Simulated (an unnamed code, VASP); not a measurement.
# Al: VASP beside the unnamed code

INCAR

```
ALGO     = Fast           # electronic algorithm
EDIFF    = 1E-6           # SCF threshold, eV
ENCUT    = 520            # plane-wave cutoff, eV
GGA      = PS             # functional
ISIF     = 2              # what is computed and relaxed
ISMEAR   = -1             # smearing method
LASPH    = True           # aspherical terms in the spheres
LCHARG   = False          # write CHGCAR
LREAL    = False          # projectors in reciprocal space
LWAVE    = False          # write WAVECAR
NBANDS   = 8              # bands
NELM     = 100            # most SCF steps
PREC     = Accurate       # precision mode
SIGMA    = 0.15           # smearing width, eV
```

File KPOINTS:

```
k-points
0
Gamma
  20 20 20
```

The input POSCAR:

```
Al
1.0
    0.0000000000      2.0215313243      2.0215313243
    2.0215313243      0.0000000000      2.0215313243
    2.0215313243      2.0215313243      0.0000000000
Al
1
Direct
    0.0000000000      0.0000000000      0.0000000000
```

Input for the unnamed code:

```yaml
crystal:
  lattice:
    - [0.0, 2.0215313243, 2.0215313243]
    - [2.0215313243, 0.0, 2.0215313243]
    - [2.0215313243, 2.0215313243, 0.0]
  atoms:
    - { symbol: Al, position: [0.0, 0.0, 0.0] }
basis:
  ecutwfc: 420
kpoints:
  mp_grid: { grid: [20, 20, 20] }
hamiltonian:
  xc: pbesol
scf:
  occupations: { method: fermi_dirac, width: 0.15 }
output:
  forces: true
  stress: true
  eigenvalues: true
```

Alike in both runs: task single point; functional PBEsol; k mesh 20 × 20 × 20; occupations fermi-dirac, width 0.15 eV; no spin polarisation.

```csv
,VASP,unnamed code
version,VASP 6.6.1,unnamed code
potentials or method,"VASP PAW PBE potentials, release 64 (Al)","scalar-relativistic, plane waves, PAW"
plane-wave cutoff (eV),520,420
valence electrons in the cell,3,3
```

|  | VASP | unnamed code | unnamed code less VASP |
| --- | --- | --- | --- |
| gap on the k mesh at the Fermi level (eV) | none | none | - |
| pressure (GPa) | -1.5 | -1.5 | -0.05 |

VASP's potentials were made for PBE, not for PBEsol. A gap of «none» marks a metal or a gap that the smearing closes.

Time and hardware:

|  | VASP | unnamed code |
| --- | --- | --- |
| wall time | not given | 2.1 s |
| run on | 1 core | 1 thread |
| processor | AMD EPYC 9R45 (Zen 5) | Intel Xeon Platinum 8175M (Skylake/Cascade Lake) |
| launch command | `mpirun -np 1 vasp_std > vasp.out` | `dft run input.yaml --threads 1 --pin off --max-ram 3072MiB --backend cpu --events-out ev --progress --plain --runs-dir out` |

Each run was timed once on a host shared with other jobs, which can slow it. A run may also have computed things that aren't shown. The unnamed code was a development build. These times show the scale of the cost.
